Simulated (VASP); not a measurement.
Input of a VASP 6.6.1 run:

File INCAR:

```
  PREC = Accurate
  ENCUT = 400
  EDIFF = 1E-8
  ISMEAR = -1
  SIGMA = 0.05
  LREAL = False
  LASPH = True
  NELM = 120
  ALGO = Normal
  ISIF = 2
  LWAVE = False
  LCHARG = False
  GGA = PS
  LEFG = True
  NBANDS = 11
  GGA_COMPAT = False
```

The input KPOINTS:

```
regular mesh
0
Gamma
  10 10 10
```

File POSCAR:

```
AlAs
1.0
    0.0283040000      2.8445520000      2.8445520000
    2.8445520000      0.0283040000      2.8445520000
    2.8445520000      2.8445520000      0.0283040000
Al As
1 1
Direct
    0.0000000000      0.0000000000      0.0000000000
    0.7500000000      0.7500000000      0.7500000000
```

Potentials or basis: VASP PAW PBE potentials, release 64 (Al, As).

The run is started by

```bash
$ cat potpaw_PBE.64/Al/POTCAR potpaw_PBE.64/As/POTCAR > POTCAR
$ mpirun -np 1 vasp_std > vasp.out
```

**Question.** Estimate the band gap on the k mesh.

**Answer.** 1.30 eV (least direct gap 1.95 eV).

**Question.** Estimate the largest force.

**Answer.** 0.136 eV/Å.

Stress tensor (GPa, compression positive):
```
 0.83 -0.76 -0.76
-0.76  0.83 -0.76
-0.76 -0.76  0.83
```

Caveat: the cell differs from its parent crystal (equal xy, yz and zx shear strains of +1 %); without QUAD_EFG the Cq values of the log hold for a quadrupole moment of 1 mb, not for the nuclei; the PAW data sets were made with another functional, which shifts forces and pressure a little. A k mesh can miss the band edges.

The VASP run behind this (2 atoms in its input) took 30 s on one MPI rank of Intel Xeon 6975P-C (Granite Rapids). The host was shared with other jobs, which can slow a run.
